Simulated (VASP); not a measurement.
Set up this calculation in VASP 6.6.1, as the native input.

- Task: G0W0 quasiparticle levels
- Functional: PBE
- Potentials or basis: VASP PAW PBE potentials, release 64 (B_GW, N_GW)
- Cutoff: 500 eV
- k mesh: 6 × 6 × 6
- Occupations: gaussian, width 0.01 eV
- Spin: no spin polarisation
- Dipole correction: no
- GW scheme: G0W0
- GW iterations: 1
- Cutoff of the response function: 150
- Frequency points: 48
- Empty bands: 55
- Further INCAR settings: ALGO = EVGW0; EDIFF = 1e-08; NBANDS = 59

BN:

```xyz
2
Lattice="0.0000 1.8770 1.8770 1.8770 0.0000 1.8770 1.8770 1.8770 0.0000" Properties=species:S:1:pos:R:3 pbc="T T T"
B     0.0000    0.0000    0.0000
N     0.9385    0.9385    0.9385
```

The input as run:

POSCAR

```
BN
1.0
    0.0000000000      1.8770184676      1.8770184676
    1.8770184676      0.0000000000      1.8770184676
    1.8770184676      1.8770184676      0.0000000000
B N
1 1
Direct
    0.0000000000      0.0000000000      0.0000000000
    0.2500000000      0.2500000000      0.2500000000
```

INCAR.step1

```
SYSTEM = BN
ALGO     = Normal         ! electronic algorithm
EDIFF    = 1E-8           ! SCF threshold, eV
ENCUT    = 500            ! plane-wave cutoff, eV
GGA      = PE             ! functional
ISMEAR   = 0              ! smearing method
LASPH    = .TRUE.         ! aspherical terms in the spheres
LCHARG   = .FALSE.        ! write CHGCAR
LREAL    = .FALSE.        ! projectors in reciprocal space
LWAVE    = .TRUE.         ! write WAVECAR
NELM     = 100            ! most SCF steps
PREC     = Accurate       ! precision mode
SIGMA    = 0.01           ! smearing width, eV
```

INCAR.step2

```
SYSTEM = BN
ALGO     = Exact          ! electronic algorithm
EDIFF    = 1E-8           ! SCF threshold, eV
ENCUT    = 500            ! plane-wave cutoff, eV
GGA      = PE             ! functional
ISMEAR   = 0              ! smearing method
ISTART   = 1            
LASPH    = .TRUE.         ! aspherical terms in the spheres
LCHARG   = .FALSE.        ! write CHGCAR
LOPTICS  = .TRUE.         ! frequency-dependent dielectric function
LREAL    = .FALSE.        ! projectors in reciprocal space
LWAVE    = .TRUE.         ! write WAVECAR
NBANDS   = 59             ! bands
NELM     = 1              ! most SCF steps
PREC     = Accurate       ! precision mode
SIGMA    = 0.01           ! smearing width, eV
```

INCAR.step3

```
SYSTEM = BN
ALGO     = EVGW0          ! electronic algorithm
EDIFF    = 1E-8           ! SCF threshold, eV
ENCUT    = 500            ! plane-wave cutoff, eV
ENCUTGW  = 150.0          ! cutoff of the response function
GGA      = PE             ! functional
ISMEAR   = 0              ! smearing method
ISTART   = 1            
LASPH    = .TRUE.         ! aspherical terms in the spheres
LCHARG   = .FALSE.        ! write CHGCAR
LREAL    = .FALSE.        ! projectors in reciprocal space
LWAVE    = .FALSE.        ! write WAVECAR
NBANDS   = 59             ! bands
NBANDSGW = 12           
NELMGW   = 1            
NOMEGA   = 48             ! frequency points
PREC     = Accurate       ! precision mode
PRECFOCK = Fast         
SIGMA    = 0.01           ! smearing width, eV
```

KPOINTS

```
k-points
0
G
  6 6 6
  0 0 0
```

Potentials or basis: VASP PAW PBE potentials, release 64 (B_GW, N_GW).

The run is started by

```sh
$ cat potpaw_PBE.64/B_GW/POTCAR potpaw_PBE.64/N_GW/POTCAR > POTCAR
$ cp INCAR.step1 INCAR
$ mpirun -np 1 vasp_std > vasp.out
$ cp INCAR.step2 INCAR
$ mpirun -np 1 vasp_std > vasp.out
$ cp INCAR.step3 INCAR
$ mpirun -np 1 vasp_std > vasp.out
```

It gave:

The quasiparticle gap is 5.75 eV and the least direct quasiparticle gap is 10.27 eV. The band gap of the starting levels on the mesh is 4.33 eV and the least direct gap of the starting levels on the mesh is 8.28 eV.

Caveat: the k points lie up to 0.48 Å⁻¹ apart; bands, screening cutoff and mesh are small and nothing is extrapolated, so the quasiparticle values aren't converged.

Run time: 57 s on 1 thread of Intel(R) Xeon(R) Platinum 8259CL CPU @ 2.50GHz (Skylake/Cascade Lake), with other jobs on the host, peak memory 0.23 GiB.
